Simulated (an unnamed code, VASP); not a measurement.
## CdSe in VASP and in the unnamed code

Contents of POSCAR:

```
CdSe
1.0
   -0.1534428726      3.0370493315      3.0370493315
    3.0370493315     -0.1534428726      3.0370493315
    3.0370493315      3.0370493315     -0.1534428726
Cd Se
1 1
Direct
   -0.0049977614     -0.0049977614     -0.0049977614
    0.2549977614      0.2549977614      0.2549977614
```

INCAR.step1

```
  ALGO = Normal
  EDIFF = 1E-4
  ENCUT = 520
  GGA = PE
  GGA_COMPAT = False
  ISMEAR = -1
  LASPH = True
  LCHARG = False
  LREAL = False
  LSORBIT = True
  LWAVE = True
  MAGMOM = 0 0 0 0 0 0
  NBANDS = 30
  NELM = 150
  PREC = Accurate
  SIGMA = 0.02
```

Contents of INCAR.step2:

```
  ALGO = Normal
  EDIFF = 1E-6
  ENCUT = 520
  GGA_COMPAT = False
  ISIF = 2
  ISMEAR = -1
  ISTART = 1
  LASPH = True
  LCHARG = False
  LMIXTAU = True
  LORBIT = 11
  LORBMOM = True
  LREAL = False
  LSORBIT = True
  LWAVE = False
  MAGMOM = 0 0 0 0 0 0
  METAGGA = R2SCAN
  NBANDS = 30
  NELM = 150
  PREC = Accurate
  SIGMA = 0.02
```

The input KPOINTS:

```
k-points
0
Gamma
  8 8 8
```

Input for the unnamed code:

```yaml
crystal:
  lattice:
    - [-0.1534428726, 3.0370493315, 3.0370493315]
    - [3.0370493315, -0.1534428726, 3.0370493315]
    - [3.0370493315, 3.0370493315, -0.1534428726]
  atoms:
    - { symbol: Cd, position: [-0.0049977614, -0.0049977614, -0.0049977614] }
    - { symbol: Se, position: [0.2549977614, 0.2549977614, 0.2549977614] }
kpoints:
  mp_grid: { grid: [8, 8, 8] }
  band_path:
    path:
      - [0.0, 0.0, 0.0]
      - [-0.5, -0.5, 0.0]
      - [-0.375, -0.375, 0.25]
      - [-0.375, 0.0, 0.375]
      - [0.0, 0.0, 0.5]
      - [-0.5, -0.25, 0.25]
      - [-0.028646, 0.005208, 0.020833]
    npoints: 1
hamiltonian:
  xc: r2scan
scf:
  occupations: { method: fermi_dirac, width: 0.02 }
  n_extra_bands: 8
magnetization:
  noncollinear: true
  spin_orbit: true
output:
  forces: true
  stress: true
  eigenvalues: true
```

Change from the starting cell: epitaxial_111 strain +4.0%.

Alike in both runs: task single point; functional r2SCAN; k mesh 8 × 8 × 8; occupations fermi-dirac, width 0.02 eV; non-collinear spin, spin-orbit coupling.

|  | VASP | unnamed code |
| --- | --- | --- |
| version | VASP 6.6.1 | unnamed code |
| potentials or method | VASP PAW PBE potentials, release 64 (Cd, Se) | plane waves, PAW |
| plane-wave cutoff (eV) | 520 | 500 |
| valence electrons in the cell | 18 | 36 |

|  | VASP | unnamed code | unnamed code less VASP |
| --- | --- | --- | --- |
| pressure (GPa) | -2.0 | -2.2 | -0.21 |
| traceless stress, the component that is largest in VASP (GPa) | 1.08 | 1.07 | -0.011 |
| rms of the force components (eV/Å) | 0.004 | 0.000 | -0.0038 |

VASP's potentials were made for PBE, not for r2SCAN. Atom by atom the forces differ by 0.004 eV/Å (rms over components). VASP's potentials hold 18 valence electrons a cell and the unnamed code's 36, so a difference there can come from the potentials and not from the codes.

Cost of the runs:

|  | VASP | unnamed code |
| --- | --- | --- |
| wall time | not given | 12 s |
| run on | 1 core | 2 threads |
| processor | Intel Xeon 6975P-C (Granite Rapids) | AMD EPYC 7R13 (Zen 3) |
| GPUs | none | 1 NVIDIA H100 GPU |
| launch command | `mpirun -np 1 vasp_ncl > vasp.out` | not recorded |

Each run was timed once on a host shared with other jobs, which can slow it. A time includes anything else that the run computed. The unnamed code was a development build.
